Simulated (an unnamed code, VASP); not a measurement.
# Two plane-wave programs on Re

Contents of INCAR:

```
PREC = Accurate ; ENCUT = 520
EDIFF = 1E-6 ; ISMEAR = 0
SIGMA = 0.15 ; LREAL = False
LASPH = True ; NELM = 100
ALGO = Fast ; ISIF = 2
LWAVE = False ; LCHARG = False
GGA = PE ; NBANDS = 14
```

File KPOINTS:

```
Automatic mesh
0
Gamma
  18 18 10
```

The input POSCAR:

```
Re
1.0
    2.8489119573      0.0000000000      0.0000000000
   -1.4244559786      2.4672301281      0.0000000000
    0.0000000000      0.0000000000      4.4842238099
Re
2
Direct
    0.3333333333      0.6666666667      0.2066480157
    0.6666666667      0.3333333333      0.7933519843
```

Input for the unnamed code:

```yaml
crystal:
  lattice:
    - [2.8489119573, 0.0, 0.0]
    - [-1.4244559786, 2.4672301281, 0.0]
    - [0.0, 0.0, 4.4842238099]
  atoms:
    - { symbol: Re, position: [0.3333333333, 0.6666666667, 0.2066480157] }
    - { symbol: Re, position: [0.6666666667, 0.3333333333, 0.7933519843] }
basis:
  ecutwfc: 420
kpoints:
  mp_grid: { grid: [18, 18, 10] }
hamiltonian:
  xc: pbe
scf:
  occupations: { method: gaussian, width: 0.15 }
output:
  forces: true
  stress: true
  eigenvalues: true
```

Change from the starting cell: mode 4 frozen in at -0.194 Å, equal normal strain along x and y +0.0267.

Alike in both runs: task single point; functional PBE; k mesh 18 × 18 × 10; occupations gaussian, width 0.15 eV; no spin polarisation.

|  | VASP | unnamed code |
| --- | --- | --- |
| version | VASP 6.6.1 | unnamed code |
| potentials or method | VASP PAW PBE potentials, release 64 (Re) | scalar-relativistic, plane waves, PAW |
| plane-wave cutoff (eV) | 520 | 420 |
| valence electrons in the cell | 14 | 30 |

The unnamed code gave:

- gap on the k mesh at the Fermi level (eV): none
- pressure (GPa): 5.7
- traceless stress, the component that is largest in VASP (GPa): 12.06
- rms of the force components (eV/Å): 2.564

Question: What did VASP give for the same quantities?

Answer: gap on the k mesh at the Fermi level (eV): none; pressure (GPa): 5.0; traceless stress, the component that is largest in VASP (GPa): 11.43; rms of the force components (eV/Å): 2.456.

Atom by atom the forces differ by 0.108 eV/Å (rms over components). A gap of «none» marks a metal or a gap that the smearing closes. VASP's potentials hold 14 valence electrons a cell and the unnamed code's 30, so a difference there can come from the potentials and not from the codes.

Neither program's run includes spin-orbit coupling.

Time and hardware:

|  | unnamed code | VASP |
| --- | --- | --- |
| wall time | 8.8 s | not given |
| run on | 1 thread | 1 core |
| processor | Arm Neoverse V1 | Intel Xeon 6975P-C (Granite Rapids) |
| launch command | `dft run input.yaml --threads 1 --pin off --max-ram 2048MiB --backend cpu --events-out ev --progress --plain --runs-dir out` | `mpirun -np 1 vasp_std > vasp.out` |

Each time is that of a single run on a shared host, so it is rough. A time includes anything else that the run computed. The unnamed code was a development build.
